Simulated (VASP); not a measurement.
# Si15SnC15 (a cell with a defect) (vacancy hop of C beside Sn) in VASP: further runs

Runs on Si15SnC15 (a cell with a defect) (vacancy hop of C beside Sn). Level: PBE. Tasks: single point.

Program: VASP 6.6.1. These are calculated values, not measurements. Logs are shortened: lines on timing, memory, paths and dates and some standing lists are left out, and cuts for length are marked.

## 1. The cell of the first run

The cell holds a defect, 31 atoms: a = 6.188 Å, b = 6.188 Å, c = 10.129 Å, α = 90.00°, β = 90.00°, γ = 120.00°.

## 2. Single point, PBE

File INCAR:

```
PREC     = Accurate       # precision mode
ENCUT    = 520            # plane-wave cutoff, eV
EDIFF    = 1E-6           # SCF threshold, eV
ISMEAR   = -1             # smearing method
SIGMA    = 0.01           # smearing width, eV
LREAL    = Auto         
LASPH    = True           # aspherical terms in the spheres
NELM     = 120            # most SCF steps
ALGO     = Normal         # electronic algorithm
ISIF     = 2              # what is computed and relaxed
LWAVE    = False          # write WAVECAR
LCHARG   = False          # write CHGCAR
GGA      = PE             # functional
NBANDS   = 88             # bands
GGA_COMPAT= False
```

File KPOINTS:

```
regular mesh
0
Gamma
  1 1 1
```

File POSCAR:

```
Si15SnC15
1.0
    6.1879230300      0.0000000600      0.0000000000
   -3.0939615600      5.3588985100      0.0000000000
    0.0000000000      0.0000000000     10.1287833600
Si Sn C
15 1 15
Direct
    0.3271780578      0.1655985794      0.9328627797
   -0.0371297348     -0.0459068216      0.6901251366
   -0.0075851044     -0.0061507042      0.1799172650
    0.3325481487      0.6694454044      0.9396169966
    0.1970783317      0.8224968209      0.4256727434
    0.0028938072      0.4933741505      0.6957902790
   -0.0026017650      0.4946740445      0.1856963401
    0.8331467287      0.1652359992      0.9366202892
    0.6808398891      0.3816879449      0.4426533613
    0.4961016989     -0.0021877686      0.6867937395
    0.5000902449      0.0113566193      0.1840685040
    0.8338291348      0.6577284387      0.9455630217
    0.6614953662      0.8672672102      0.4233011851
    0.5116802352      0.5114526734      0.6997158245
    0.4907663294      0.4987241250      0.1816161857
    0.1607797248      0.2836177971      0.4388797590
    0.3175004200      0.1588038996      0.7372145039
    0.1574213034      0.3207634904      0.2271679548
   -0.0038002164     -0.0066631230     -0.0041227064
    0.3332666169      0.6687646675      0.7521156026
    0.1681308159      0.8303928469      0.2432136134
    0.0058456718      0.5170909646      0.5061944577
    0.0024692856      0.4953803463      0.0026656706
    0.8287290126      0.1551277653      0.7457350732
    0.6670016501      0.3496009407      0.2498303014
    0.5033906078      0.0292183122      0.4970802337
    0.4995730567      0.0080917692     -0.0040755142
    0.8347029237      0.6399941972      0.7702098784
    0.6551370965      0.8339932082      0.2382146912
    0.6885507529      0.6791875144      0.5499211309
    0.4965707749      0.4992789032     -0.0046122025
```

Potentials or basis: VASP PAW PBE potentials, release 64 (Si, Sn_d, C).

Launch:

```
> cat potpaw_PBE.64/Si/POTCAR potpaw_PBE.64/Sn_d/POTCAR potpaw_PBE.64/C/POTCAR > POTCAR
> mpirun -np 1 vasp_gam > vasp.out
```

OUTCAR:

```text
PREC = Accurate
   ENCUT = 520
   EDIFF = 1E-6
   ISMEAR = -1
   LREAL = Auto
   LASPH = True
   NELM = 120
   ISIF = 2
   GGA = PE

 ion  position               nearest neighbor table
   1  0.327  0.166  0.933-  27 1.88  19 1.89  31 1.90  17 1.98  14 3.00   8 3.06  10 3.08   3 3.08
                             4 3.09  15 3.09  11 3.09  12 3.09  12 3.10   4 3.10   8 3.13   2 3.14
   2  0.963  0.954  0.690-  28 1.88  24 1.89  17 1.97  30 2.21  14 2.77   6 2.98  10 3.03  12 3.04
                             8 3.10  16 3.10   1 3.14
   3  0.992  0.994  0.180-  18 1.82  19 1.86  29 1.90  21 1.93  12 2.98   8 3.04  13 3.05  16 3.05
                             1 3.08  15 3.08   7 3.08  11 3.09  11 3.10  15 3.10   7 3.10
   4  0.333  0.669  0.940-  31 1.88  23 1.88  20 1.90  27 1.90  15 3.02  14 3.03   6 3.04  12 3.05
                             7 3.07  11 3.08   8 3.08   1 3.09   1 3.10   8 3.11  10 3.11  12 3.14
   5  0.197  0.822  0.426-  26 1.82  22 1.84  21 1.86  13 2.75  11 2.95  16 2.98   9 2.99   7 3.01
                            10 3.10  16 3.23
   6  0.003  0.493  0.696-  28 1.85  20 1.86  24 1.88  22 1.93   2 2.98   8 3.01   4 3.04  10 3.09
                            14 3.09  12 3.10  14 3.10  10 3.10   9 3.11  16 3.27
   7  0.997  0.495  0.186-  18 1.84  23 1.85  25 1.89  21 1.89  12 3.00   5 3.01  11 3.03  15 3.04
                             4 3.07   8 3.08   3 3.08   3 3.10   9 3.12  15 3.15  16 3.26
   8  0.833  0.165  0.937-  27 1.89  23 1.89  19 1.89  24 1.93   6 3.01   3 3.04  12 3.05   1 3.06
                            11 3.08   7 3.08   4 3.08   2 3.10   4 3.11  10 3.11   1 3.13  12 3.14
   9  0.681  0.382  0.443-  22 1.86  25 1.96  26 1.97  30 2.12  16 2.96   5 2.99  14 3.06  13 3.07
                             6 3.11   7 3.12  15 3.12  13 3.13  16 3.32
  10  0.496  0.998  0.687-  24 1.88  20 1.88  17 1.89  26 1.93   2 3.03  14 3.06   1 3.08   6 3.09
                             5 3.10   6 3.10  13 3.11   4 3.11   8 3.11  14 3.13
  11  0.500  0.011  0.184-  29 1.87  21 1.88  27 1.91  25 1.93  13 2.92   5 2.95   7 3.03  15 3.05
                             8 3.08   4 3.08   3 3.09   1 3.09   3 3.10  15 3.14
  12  0.834  0.658  0.946-  28 1.78  23 1.87  19 1.87  31 1.88   3 2.98   7 3.00  15 3.02  14 3.03
                             2 3.04   8 3.05   4 3.05   1 3.09   6 3.10   1 3.10   4 3.14   8 3.14
  13  0.661  0.867  0.423-  30 1.80  26 1.87  29 1.88   5 2.75  16 2.87  11 2.92   3 3.05   9 3.07
                            10 3.11   9 3.13  15 3.15  16 3.39
  14  0.512  0.511  0.700-  30 1.86  20 1.88  28 1.88  17 1.93   2 2.77   1 3.00   4 3.03  12 3.03
                             9 3.06  10 3.06   6 3.09   6 3.10  10 3.13  16 3.26
  15  0.491  0.499  0.182-  18 1.85  25 1.88  29 1.89  31 1.89  12 3.02   4 3.02   7 3.04  11 3.05
                             3 3.08   1 3.09   3 3.10   9 3.12  11 3.14  13 3.15   7 3.15  16 3.16
  16  0.161  0.284  0.439-  18 2.16  22 2.20  13 2.87   9 2.96   5 2.98   3 3.05   2 3.10  15 3.16
                             5 3.23  14 3.26   7 3.26   6 3.27   9 3.32  13 3.39
  17  0.318  0.159  0.737-  10 1.89  14 1.93   2 1.97   1 1.98
  18  0.157  0.321  0.227-   3 1.82   7 1.84  15 1.85  16 2.16
  19  0.996  0.993  0.996-   3 1.86  12 1.87   1 1.89   8 1.89
  20  0.333  0.669  0.752-   6 1.86  14 1.88  10 1.88   4 1.90
  21  0.168  0.830  0.243-   5 1.86  11 1.88   7 1.89   3 1.93
  22  0.006  0.517  0.506-   5 1.84   9 1.86   6 1.93  16 2.20
  23  0.002  0.495  0.003-   7 1.85  12 1.87   4 1.88   8 1.89
  24  0.829  0.155  0.746-  10 1.88   6 1.88   2 1.89   8 1.93
  25  0.667  0.350  0.250-  15 1.88   7 1.89  11 1.93   9 1.96
  26  0.503  0.029  0.497-   5 1.82  13 1.87  10 1.93   9 1.97
  27  0.500  0.008  0.996-   1 1.88   8 1.89   4 1.90  11 1.91
  28  0.835  0.640  0.770-  12 1.78   6 1.85   2 1.88  14 1.88
  29  0.655  0.834  0.238-  11 1.87  13 1.88  15 1.89   3 1.90
  30  0.689  0.679  0.550-  13 1.80  14 1.86   9 2.12   2 2.21
  31  0.497  0.499  0.995-  12 1.88   4 1.88  15 1.89   1 1.90

  LATTYP: Found a hexagonal cell.
 ALAT       =     6.1879230300
 C/A-ratio  =     1.6368631786

  Lattice vectors:

 A1 = (   6.1879230300,   0.0000000600,   0.0000000000)
 A2 = (  -3.0939615600,   5.3588985100,   0.0000000000)
 A3 = (   0.0000000000,   0.0000000000,  10.1287833600)

Analysis of symmetry for initial positions (statically):
=====================================================================
 Subroutine PRICEL returns:
 Original cell was already a primitive cell.

 Routine SETGRP: Setting up the symmetry group for a
 hexagonal supercell.

 Subroutine GETGRP returns: Found  1 space group operations
 (whereof  1 operations were pure point group operations)
 out of a pool of 24 trial point group operations.

The static configuration has the point symmetry C_1 .

Analysis of symmetry for dynamics (positions and initial velocities):
=====================================================================
 Subroutine PRICEL returns:
 Original cell was already a primitive cell.

 Routine SETGRP: Setting up the symmetry group for a
 hexagonal supercell.

 Subroutine GETGRP returns: Found  1 space group operations
 (whereof  1 operations were pure point group operations)
 out of a pool of 24 trial point group operations.
[... 93 lines left out ...]
 Grid dimensions read from file:
 generate k-points for:    1    1    1

 Generating k-lattice:

  Cartesian coordinates                     Fractional coordinates (reciprocal lattice)
     0.161605112  0.093302757  0.000000000     1.000000000  0.000000000  0.000000000
    -0.000000002  0.186605511  0.000000000     0.000000000  1.000000000  0.000000000
     0.000000000  0.000000000  0.098728541     0.000000000  0.000000000  1.000000000

  Length of vectors
     0.186605511  0.186605511  0.098728541

  Shift w.r.t. Gamma in fractional coordinates (k-lattice)
     0.000000000  0.000000000  0.000000000

 Subroutine IBZKPT returns following result:
 ===========================================

 Found      1 irreducible k-points:

 Following reciprocal coordinates:
            Coordinates               Weight
  0.000000  0.000000  0.000000      1.000000
   k-points           NKPTS =      1   k-points in BZ     NKDIM =      1   number of bands    NBANDS=     88
   number of dos      NEDOS =    301   number of ions     NIONS =     31
   total plane-waves  NPLWV = 184320
   dimension x,y,z NGX =    48 NGY =   48 NGZ =   80
   dimension x,y,z NGXF=    96 NGYF=   96 NGZF=  160
   ions per type =              15   1  15
   NGX,Y,Z   is equivalent  to a cutoff of  12.90, 12.90, 13.13 a.u.
   NGXF,Y,Z  is equivalent  to a cutoff of  25.79, 25.79, 26.26 a.u.
 SYSTEM =  unknown system
   PREC   = accura    normal or accurate (medium, high low for compatibility)
   ISTART =      0    job   : 0-new  1-cont  2-samecut
   ICHARG =      2    charge: 1-file 2-atom 10-const
   ISPIN  =      1    spin polarized calculation?
   LNONCOLLINEAR =      F non collinear calculations
   LSORBIT =      F    spin-orbit coupling
   LASPH  =      T    aspherical Exc in radial PAW
   ENCUT  =  520.0 eV  38.22 Ry    6.18 a.u.  11.51 11.51 18.83*2*pi/ulx,y,z
   NELM   =    120;   NELMIN=  2; NELMDL= -5     # of ELM steps
   EDIFF  = 0.1E-05   stopping-criterion for ELM
   LREAL  =      T    real-space projection
   EDIFFG = 0.1E-04   stopping-criterion for IOM
   NSW    =      0    number of steps for IOM
   IBRION =     -1    ionic relax: 0-MD 1-quasi-New 2-CG
   NFREE  =      0    steps in history (QN), initial steepest desc. (CG)
   ISIF   =      2    stress and relaxation
   ISYM   =      2    0-nonsym 1-usesym 2-fastsym
   POTIM  = 0.5000    time-step for ionic-motion
   TEBEG  =    0.0;   TEEND  =   0.0 temperature during run
   PSTRESS=    0.0 pullay stress
   NELECT =     134.0000    total number of electrons
   NUPDOWN=      -1.0000    fix difference up-down
   EMIN   =  10.00;   EMAX   =-10.00  energy-range for DOS
   EFERMI =   0.00;   METHOD = LEGACY
   ISMEAR =    -1;   SIGMA  =   0.01  broadening in eV -4-tet -1-fermi 0-gaus
   EFERMI_NEDOS =   21; number of points for ismear=-14 and -15
   IALGO  =     38    algorithm
   IMIX   =      4    mixing-type and parameters
     AMIX     =   0.40;   BMIX     =  1.00
     AMIX_MAG =   1.60;   BMIX_MAG =  1.00
  volume/ion in A,a.u.               =      10.83        73.12
  Fermi-wavevector in a.u.,A,eV,Ry     =   1.205176  2.277453 19.761775  1.452450
  Thomas-Fermi vector in A             =   2.340880
   LORBIT       =      0    0 simple, 1 ext, 2 COOP (PROOUT), +10 PAW based schemes
   GGA     = PE    functional components
[... 5 lines left out ...]
 non-spin polarized calculation
  energy-cutoff  :      520.00
  volume of cell :      335.88
 maximum number of plane-waves:      4519
 NGX is ok and might be reduce to    48
   NGX = 23   NGY = 23   NGZ = 37

 number of electron     134.0000002 magnetization

 Free energy of the ion-electron system (eV)
  ---------------------------------------------------
  ext. energy  EPLUGINS =         0.00000000
  ---------------------------------------------------
  free energy    TOTEN  =      -207.13213438 eV

  energy without entropy =     -207.13213438  energy(sigma->0) =     -207.13213438

 E-fermi :   9.3411     XC(G=0): -11.2747

 val. band max:        9.0270552102   @ k =   0.0000   0.0000   0.0000
 cond. band min:      10.1991554746   @ k =   0.0000   0.0000   0.0000
 fundamental gap:      1.1721002644
 Fermi energy:         9.3410916297

 k-point     1 :       0.0000    0.0000    0.0000
  band No.  band energies     occupation
      1     -12.2930      2.00000
      2     -12.2685      2.00000
      3     -12.2211      2.00000
      4     -12.2002      2.00000
      5     -12.1532      2.00000
      6      -7.1139      2.00000
[... 71 lines left out ...]
     78      12.4147      0.00000
     79      12.7418      0.00000
 [bands above 79 left out]

------------------------ aborting loop because EDIFF is reached ----------------------------------------

  FORCE on cell =-STRESS in cart. coord.  units (eV):
  Direction    XX          YY          ZZ          XY          YZ          ZX
  --------------------------------------------------------------------------------------
  -------------------------------------------------------------------------------------
  Total       25.5897544      4.4823549     15.2457737     -3.1058140     -4.2645821      2.2981592
  in kB      122.0671993     21.3815457     72.7247658    -14.8152270    -20.3427351     10.9625848
  external PRESSURE =      72.0578369 kB  Pullay stress =       0.0000000 kB

 VOLUME and BASIS-vectors are now :
 -----------------------------------------------------------------------------
  energy-cutoff  :      520.00
  volume of cell :      335.88
      direct lattice vectors                 reciprocal lattice vectors
     6.187923030  0.000000060  0.000000000     0.161605112  0.093302757  0.000000000
    -3.093961560  5.358898510  0.000000000    -0.000000002  0.186605511  0.000000000
     0.000000000  0.000000000 10.128783360     0.000000000  0.000000000  0.098728541

 POSITION                                       TOTAL-FORCE (eV/Angst)
 -----------------------------------------------------------------------------------
      1.51220      0.88743      9.44877        -0.008012     -0.029064     -0.019247
      3.00624      5.11289      6.99013        -0.051430     -0.099994     -0.031580
      3.06606      5.32594      1.82234         0.008371     -0.007705     -0.005943
     -0.01346      3.58749      9.51718        -0.004684     -0.026130      0.002620
     -1.32527      4.40768      4.31155        -0.118115      0.080530      0.010115
     -1.50857      2.64394      7.04751        -0.022096     -0.025965      0.032094
[... 23 lines left out ...]
      2.15932      3.63970      5.57003         0.240317      0.395912      0.188004
      1.52799      2.67559     10.08207         0.004940     -0.022296      0.005525
 -----------------------------------------------------------------------------------
    total drift:                                0.000669      0.015911     -0.004642

  FREE ENERGIE OF THE ION-ELECTRON SYSTEM (eV)
  ---------------------------------------------------
  free  energy   TOTEN  =      -207.1321343837 eV

  energy  without entropy=     -207.1321343837  energy(sigma->0) =     -207.13213438
```

It took 2.7 min on 1 thread of Intel Xeon 8259CL, shared host; peak memory 0.42 GiB.

What came out:

* Free energy: -207.1321 eV
* Pressure: 7.2 GPa
* Largest force: 0.500 eV/Å
* Band gap on the k mesh: 1.17 eV

Forces on the atoms (eV/Å):
```
Si  -0.008 -0.029 -0.019
Si  -0.051 -0.100 -0.032
Si   0.008 -0.008 -0.006
Si  -0.005 -0.026  0.003
Si  -0.118  0.081  0.010
Si  -0.022 -0.026  0.032
Si   0.028 -0.022 -0.008
Si  -0.006 -0.023 -0.013
Si   0.091 -0.034 -0.043
Si  -0.017 -0.036 -0.020
Si   0.004 -0.016 -0.014
Si   0.007 -0.034  0.040
Si   0.084  0.073  0.012
Si  -0.004 -0.002  0.048
Si   0.002 -0.022 -0.015
Sn   0.030  0.075 -0.052
C   -0.034 -0.035 -0.061
C    0.015 -0.015 -0.022
C   -0.001 -0.027 -0.005
C   -0.015 -0.037 -0.017
C    0.005 -0.022 -0.025
C   -0.215  0.131  0.054
C   -0.002 -0.020  0.009
C   -0.023 -0.034 -0.034
C    0.012 -0.003 -0.039
C   -0.017 -0.039 -0.030
C   -0.003 -0.024 -0.023
C    0.011 -0.077  0.090
C   -0.001 -0.025 -0.013
C    0.240  0.396  0.188
C    0.005 -0.022  0.006
```

Levels at points of the mesh, in eV from the valence-band top:
| k point | band 65 | band 66 | band 67 | band 68 | band 69 | band 70 |
| --- | --- | --- | --- | --- | --- | --- |
| (0.00, 0.00, 0.00) | -0.82 | -0.40 | 0.00 | 1.17 | 1.40 | 1.49 |

Caveat: the k points lie up to 1.17 Å⁻¹ apart; spin-orbit coupling is left out, which moves the levels of the heavy elements.

(Part 1 of 2 ends here.)
